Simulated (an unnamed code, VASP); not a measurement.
# Two plane-wave programs on Ge

```
Ge
1.0
     4.00068    0.00000    0.00000
    -2.00034    3.46469    0.00000
     0.00000    0.00000    6.53309
Ge
4
Direct
  0.00000 0.00000 0.00000
  0.00000 0.00000 0.37500
  0.33333 0.66667 0.50000
  0.33333 0.66667 0.87500
```

Alike in both runs: task relaxation of cell and atoms; functional PBE; k mesh 12 × 12 × 8; occupations gaussian, width 0.1 eV; no spin polarisation.

|  | VASP | unnamed code |
| --- | --- | --- |
| version | VASP 6.6.1 | unnamed code |
| potentials or method | VASP PAW PBE potentials, release 64 (Ge_d) | scalar-relativistic, plane waves, PAW |
| plane-wave cutoff (eV) | 600 | 420 |
| valence electrons in the cell | 56 | 56 |

```tsv
	VASP	unnamed code	unnamed code less VASP
gap on the k mesh at the Fermi level, each at its own relaxed structure (eV)	none	none	-
relaxed volume (Å³/atom)	23.88	23.86	-0.019
relaxed length of the cell vector where the two differ most in proportion (Å)	6.694	6.691	-0.0023
```

A gap of «none» marks a metal or a gap that the smearing closes.

Run times:

|  | VASP | unnamed code |
| --- | --- | --- |
| wall time | not given | 95 s |
| run on | 1 core | 1 thread |
| processor | Intel Xeon 8259CL | Arm Neoverse V1 |
| launch command | `mpirun -np 1 vasp_std > vasp.out` | `dft run input.yaml --threads 1 --pin off --max-ram 2560MiB --backend cpu --events-out ev --progress --plain --runs-dir out` |

Each time is that of a single run on a host shared with other jobs, which can slow it. The unnamed code's time covers its whole relaxation, of 5 steps. The unnamed code was a development build. These times show the scale of the cost.
